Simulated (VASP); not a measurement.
# Cu (Fm-3m) in VASP: a series of runs

The runs below take Cu through single point, relaxation of cell and atoms, with PBE+D3(BJ).

Everything below comes from runs of VASP 6.6.1. Logs are shortened: lines on timing, memory, paths and dates and some standing lists are left out, and cuts for length are marked.

## (1) The cell of the first run

Symmetry: Fm-3m, No. 225, cubic system. The conventional cell has a = 3.577 Å, b = 3.577 Å, c = 3.577 Å, α = 90.00°, β = 90.00°, γ = 90.00°. Within 3.3 Å of Cu (site symmetry m-3m) lie 12 Cu at 2.53 Å.

## (2) Single point, PBE+D3(BJ)

INCAR reads:

```
SYSTEM = Cu
ALGO = Normal
EDIFF = 1E-6
ENCUT = 600
GGA = PE
GGA_COMPAT = .FALSE.
ISIF = 2
ISMEAR = 0
IVDW = 12
LASPH = .TRUE.
LCHARG = .FALSE.
LREAL = .FALSE.
LWAVE = .FALSE.
NBANDS = 12
NELM = 120
PREC = Accurate
SIGMA = 0.1
```

KPOINTS reads:

```
k-points
0
G
  8 8 8
  0 0 0
```

POSCAR reads:

```
Cu
1.0
    0.0000000000      1.7887153358      1.7887153358
    1.7887153358      0.0000000000      1.7887153358
    1.7887153358      1.7887153358      0.0000000000
Cu
1
Direct
    0.0000000000      0.0000000000      0.0000000000
```

Potentials or basis: VASP PAW PBE potentials, release 64 (Cu).

On the command line:

```
> cat potpaw_PBE.64/Cu/POTCAR > POTCAR
> mpirun -np 1 vasp_std > vasp.out
```

OUTCAR:

```text
SYSTEM = Cu
   EDIFF = 1E-6
   ENCUT = 600
   GGA = PE
   ISIF = 2
   ISMEAR = 0
   IVDW = 12
   LASPH = .TRUE.
   LREAL = .FALSE.
   NELM = 120
   PREC = Accurate
 IVDW          = 12

 ion  position               nearest neighbor table
   1  0.000  0.000  0.000-

  LATTYP: Found a face centered cubic cell.
 ALAT       =     3.5774306716

  Lattice vectors:

 A1 = (   0.0000000000,   1.7887153358,   1.7887153358)
 A2 = (   1.7887153358,   0.0000000000,   1.7887153358)
 A3 = (   1.7887153358,   1.7887153358,   0.0000000000)

Analysis of symmetry for initial positions (statically):
=====================================================================
 Subroutine PRICEL returns:
 Original cell was already a primitive cell.

 Routine SETGRP: Setting up the symmetry group for a
 face centered cubic supercell.

 Subroutine GETGRP returns: Found 48 space group operations
 (whereof 48 operations were pure point group operations)
 out of a pool of 48 trial point group operations.

The static configuration has the point symmetry O_h .

Analysis of symmetry for dynamics (positions and initial velocities):
=====================================================================
 Subroutine PRICEL returns:
 Original cell was already a primitive cell.

 Routine SETGRP: Setting up the symmetry group for a
 face centered cubic supercell.

 Subroutine GETGRP returns: Found 48 space group operations
 (whereof 48 operations were pure point group operations)
 out of a pool of 48 trial point group operations.

The dynamic configuration has the point symmetry O_h .

 Subroutine INISYM returns: Found 48 space group operations
 (whereof 48 operations are pure point group operations),
 and found     1 'primitive' translations

----------------------------------------------------------------------------------------

                                     Primitive cell

  volume of cell :      11.4460

  direct lattice vectors                    reciprocal lattice vectors
     0.000000000  1.788715336  1.788715336    -0.279530225  0.279530225  0.279530225
     1.788715336  0.000000000  1.788715336     0.279530225 -0.279530225  0.279530225
     1.788715336  1.788715336  0.000000000     0.279530225  0.279530225 -0.279530225

  length of vectors
     2.529625487  2.529625487  2.529625487     0.484160552  0.484160552  0.484160552

  position of ions in fractional coordinates (direct lattice)
     0.000000000  0.000000000  0.000000000

  ion indices of the primitive-cell ions
[... 82 lines left out ...]
   POTIM  = 0.5000    time-step for ionic-motion
   TEBEG  =    0.0;   TEEND  =   0.0 temperature during run
   PSTRESS=    0.0 pullay stress
   NELECT =      11.0000    total number of electrons
   NUPDOWN=      -1.0000    fix difference up-down
   EMIN   =  10.00;   EMAX   =-10.00  energy-range for DOS
   EFERMI =   0.00;   METHOD = LEGACY
   ISMEAR =     0;   SIGMA  =   0.10  broadening in eV -4-tet -1-fermi 0-gaus
   EFERMI_NEDOS =   21; number of points for ismear=-14 and -15
   IALGO  =     38    algorithm
   IMIX   =      4    mixing-type and parameters
     AMIX     =   0.40;   BMIX     =  1.00
     AMIX_MAG =   1.60;   BMIX_MAG =  1.00
  volume/ion in A,a.u.               =      11.45        77.24
  Fermi-wavevector in a.u.,A,eV,Ry     =   1.615553  3.052952 35.511355  2.610011
  Thomas-Fermi vector in A             =   2.710282
   LORBIT       =      0    0 simple, 1 ext, 2 COOP (PROOUT), +10 PAW based schemes
   GGA     = PE    functional components
   LHFCALC =     F    Hartree Fock is set to
   AEXX    =    0.0000 exact exchange contribution
   IVDW    =    12    specifies the selected vdW correction
   LEPSILON=     F    determine dielectric tensor
   LRPA    =     F    only Hartree local field effects (RPA)
 non-spin polarized calculation
 Gauss-broadening in eV      SIGMA  =   0.10
  energy-cutoff  :      600.00
  volume of cell :       11.45
 maximum number of plane-waves:       392
   NGX = 11   NGY = 11   NGZ = 11

 number of electron      11.0000012 magnetization

 Free energy of the ion-electron system (eV)
  ---------------------------------------------------
  ext. energy  EPLUGINS =         0.00000000
  ---------------------------------------------------
  free energy    TOTEN  =        -3.68326259 eV

  energy without entropy =       -3.68004116  energy(sigma->0) =       -3.68165188

 E-fermi :   7.9259     XC(G=0): -12.9076

 val. band max:        7.8524181001   @ k =   0.5000   0.2500   0.1250
 cond. band min:       8.0988488732   @ k =   0.5000   0.1250   0.0000
 fundamental gap:      0.2464307731
 Fermi energy:         7.9259126657

 k-point     1 :       0.0000    0.0000    0.0000
  band No.  band energies     occupation
      1      -1.6112      2.00000
      2       4.8680      2.00000
      3       4.8680      2.00000
      4       4.8680      2.00000
      5       5.7319      2.00000
      6       5.7319      2.00000
      7      30.8255      0.00000
      8      33.7161      0.00000
      9      33.7161      0.00000
     10      33.7161      0.00000
     11      36.2400      0.00000
     12      36.2400      0.00000
[... 331 lines left out ...]
 k-point    24 :      -0.3750    0.2500    0.1250
  band No.  band energies     occupation
      1       3.5232      2.00000
      2       4.2376      2.00000
      3       4.7907      2.00000
      4       5.3335      2.00000
      5       6.2701      2.00000
      6      10.1178      0.00000
      7      12.3968      0.00000
      8      22.4135      0.00000
      9      22.9114      0.00000
     10      31.9937      0.00000
     11      35.7898      0.00000
     12      43.3151      0.00000

 [... further k-points ...]

------------------------ aborting loop because EDIFF is reached ----------------------------------------

 Edisp (eV)   -0.60230

 E8    (eV) :    -0.2583

  FORCE on cell =-STRESS in cart. coord.  units (eV):
  Direction    XX          YY          ZZ          XY          YZ          ZX
  --------------------------------------------------------------------------------------
  -------------------------------------------------------------------------------------
  Total      -0.02796    -0.02796    -0.02796     0.00000     0.00000     0.00000
  in kB      -3.91418    -3.91418    -3.91418     0.00000     0.00000     0.00000
  external pressure =       -3.91 kB  Pullay stress =        0.00 kB

 VOLUME and BASIS-vectors are now :
 -----------------------------------------------------------------------------
  energy-cutoff  :      600.00
  volume of cell :       11.45
      direct lattice vectors                 reciprocal lattice vectors
     0.000000000  1.788715336  1.788715336    -0.279530225  0.279530225  0.279530225
     1.788715336  0.000000000  1.788715336     0.279530225 -0.279530225  0.279530225
     1.788715336  1.788715336  0.000000000     0.279530225  0.279530225 -0.279530225

 POSITION                                       TOTAL-FORCE (eV/Angst)
 -----------------------------------------------------------------------------------
      0.00000      0.00000      0.00000         0.000000     -0.000000      0.000000
 -----------------------------------------------------------------------------------
    total drift:                                0.000000      0.000000      0.000000

  FREE ENERGIE OF THE ION-ELECTRON SYSTEM (eV)
  ---------------------------------------------------
  free  energy   TOTEN  =        -4.2855672173 eV

  energy  without entropy=       -4.2823457862  energy(sigma->0) =       -4.28395650
```

OSZICAR:

```text
N       E                     dE             d eps       ncg     rms          rms(c)
DAV:   1     0.443033463917E+02    0.44303E+02   -0.57545E+03   776   0.167E+03
DAV:   2    -0.318963583118E+01   -0.47493E+02   -0.43733E+02   708   0.221E+02
DAV:   3    -0.459330645813E+01   -0.14037E+01   -0.13869E+01   788   0.424E+01
DAV:   4    -0.460065050293E+01   -0.73440E-02   -0.73420E-02   828   0.271E+00
DAV:   5    -0.460071719506E+01   -0.66692E-04   -0.66692E-04   820   0.262E-01    0.777E+00
DAV:   6    -0.405542910178E+01    0.54529E+00   -0.14087E+01   824   0.729E+01    0.382E+00
DAV:   7    -0.369649591623E+01    0.35893E+00   -0.22294E+00   824   0.287E+01    0.582E-01
DAV:   8    -0.368513057487E+01    0.11365E-01   -0.45039E-03   836   0.114E+00    0.328E-01
DAV:   9    -0.368326587219E+01    0.18647E-02   -0.11486E-02   860   0.188E+00    0.342E-02
DAV:  10    -0.368326369379E+01    0.21784E-05   -0.54343E-05  1020   0.129E-01    0.815E-03
DAV:  11    -0.368326253853E+01    0.11553E-05   -0.90927E-07   632   0.186E-02    0.215E-04
DAV:  12    -0.368326259096E+01   -0.52430E-07   -0.91909E-08   448   0.346E-03
   1 F= -.42855672E+01 E0= -.42839565E+01  d E =-.322143E-02
```

stdout:

```text
POSCAR found type information on POSCAR Cu
 POSCAR found :  1 types and       1 ions
 scaLAPACK will be used
 LDA part: xc-table for (Slater+PW92), standard interpolation
 POSCAR, INCAR and KPOINTS ok, starting setup
 FFT: planning ... GRIDC
 FFT: planning ... GRID_SOFT
 FFT: planning ... GRID
 WAVECAR not read
 entering main loop
```

It took 5.1 s on 1 thread of Intel Xeon 8481C, shared host; peak memory 0.13 GiB.

Results:

```
Free energy                : -4.2856 eV
Pressure                   : -0.4 GPa
Band gap on the k mesh     : zero (an odd number of electrons rules out a gap without spin polarisation)
Dispersion energy per atom : -0.602 eV
```

Caveat: the k points lie up to 0.38 Å⁻¹ apart, too coarse for converged energies and pressures of a metal.

## (3) Relaxation of cell and atoms, PBE+D3(BJ)

INCAR reads:

```
ALGO = Normal
EDIFF = 1E-7
EDIFFG = -0.005
ENCUT = 600
GGA = PE
GGA_COMPAT = False
IBRION = 2
ISIF = 3
ISMEAR = 0
IVDW = 12
LASPH = True
LCHARG = False
LREAL = False
LWAVE = False
NELM = 120
NELMIN = 4
NSW = 100
PREC = Accurate
SIGMA = 0.1
```

KPOINTS reads:

```
k-points
0
Gamma
  20 20 20
```

POSCAR is that of step 2.

Potentials or basis: VASP PAW PBE potentials, release 64 (Cu).

On the command line:

```
> cat potpaw_PBE.64/Cu/POTCAR > POTCAR
> mpirun -np 1 vasp_std > vasp.out
```

Wall time 46 s (1 thread of Intel Xeon 8481C, shared host); peak memory 0.17 GiB.

The run converged. Its results:

```yaml
Free_energy: -4.3197 eV
Relaxed_volume: 11.35 Å³/atom
Relaxed_cell: a = 2.523 Å, b = 2.523 Å, c = 2.523 Å, α = 60.00°, β = 60.00°, γ = 60.00°
Space_group_after_relaxing_to_0.1_Å: Fm-3m (No. 225)
Energy_gained_by_relaxing: 0.4 meV/atom
Ionic_steps: 3
Pressure_after_relaxing: 0.0 GPa
Band_gap_on_the_k_mesh: zero (an odd number of electrons rules out a gap without spin polarisation)
Dispersion_energy_per_atom: -0.608 eV
```

Step by step:
| step | energy change (eV) | largest force (eV/Å) | pressure (GPa) | volume (Å³) |
| --- | --- | --- | --- | --- |
| 1 | 0.0000 | 0.0000 | -1.31 | 11.45 |
| 2 | -0.0002 | 0.0000 | 0.88 | 11.29 |
| 3 | -0.0004 | 0.0000 | 0.02 | 11.35 |

Final structure:
```
Cu
1.0
     0.00000    1.78371    1.78371
     1.78371    0.00000    1.78371
     1.78371    1.78371    0.00000
Cu
1
Direct
  0.00000 0.00000 0.00000
```

Levels at points of the mesh, in eV from the Fermi level:
```tsv
k point	band 3	band 4	band 5	band 6	band 7	band 8	band 9
(0.00, 0.00, 0.00)	-3.13	-3.13	-2.25	-2.25	22.93	25.89	25.89
(0.50, 0.00, 0.00)	-3.16	-1.65	-1.65	-1.10	3.99	21.41	22.72
(0.50, 0.50, 0.00)	-1.67	-1.50	-1.50	1.49	7.42	13.42	13.42
```

## (4) Single point, PBE+D3(BJ)

This run uses another cell than the first one, of 11.31 Å³/atom.

INCAR reads:

```
SYSTEM = Cu
PREC = Accurate ; ENCUT = 600
EDIFF = 1E-6 ; ISMEAR = 0
SIGMA = 0.1 ; LREAL = .FALSE.
LASPH = .TRUE. ; NELM = 120
ALGO = Normal ; ISIF = 2
LWAVE = .FALSE. ; LCHARG = .TRUE.
GGA = PE ; IVDW = 12
LELF = .TRUE. ; LVHAR = .TRUE.
NBANDS = 12 ; GGA_COMPAT = .FALSE.
```

KPOINTS reads:

```
regular mesh
0
G
  20 20 20
  0 0 0
```

POSCAR reads:

```
Cu
1.0
    0.0000000000      1.7815310166      1.7815310166
    1.7815310166      0.0000000000      1.7815310166
    1.7815310166      1.7815310166      0.0000000000
Cu
1
Direct
    0.0000000000      0.0000000000      0.0000000000
```

On the command line:

```
> cat potpaw_PBE.64/Cu/POTCAR > POTCAR
> mpirun -np 1 vasp_std > vasp.out
```

Wall time 36 s (1 thread of Intel Xeon 8481C, shared host); peak memory 0.16 GiB.

It converged, with:

```
Free energy                : -4.3196 eV
Pressure                   : 0.7 GPa
Band gap on the k mesh     : zero (an odd number of electrons rules out a gap without spin polarisation)
Dispersion energy per atom : -0.610 eV
```

Levels at points of the mesh, in eV from the Fermi level:
```tsv
k point	band 4	band 5	band 6	band 7	band 8	band 9
(0.00, 0.00, 0.00)	-3.14	-2.26	-2.26	22.96	25.95	25.95
(0.50, 0.00, 0.00)	-1.65	-1.65	-1.11	4.00	21.43	22.78
(0.50, 0.50, 0.00)	-1.50	-1.50	1.49	7.45	13.45	13.45
```

## (5) Overview

| task | cell | k mesh | gap on the mesh (eV) | pressure (GPa) |
| --- | --- | --- | --- | --- |
| single point | a = 2.530 Å, angles 60.0°, 1 atom | 8 × 8 × 8 | none | -0.4 |
| relaxation of cell and atoms | relaxed from a = 2.530 Å, angles 60.0°, 1 atom | 20 × 20 × 20 | none | 0.0 |
| single point | a = 2.519 Å, angles 60.0°, 1 atom | 20 × 20 × 20 | none | 0.7 |

Alike in all rows: level PBE+D3(BJ); potentials or basis VASP PAW PBE potentials, release 64 (Cu); no spin polarisation; cutoff (eV) 600; smearing gaussian 0.1 eV.

Caveats: some runs use coarse meshes.

Total energies depend on the potentials used, so only differences within one code and one set of settings carry meaning.

The gap in the log of VASP goes by the Fermi energy; the results here count the filled bands.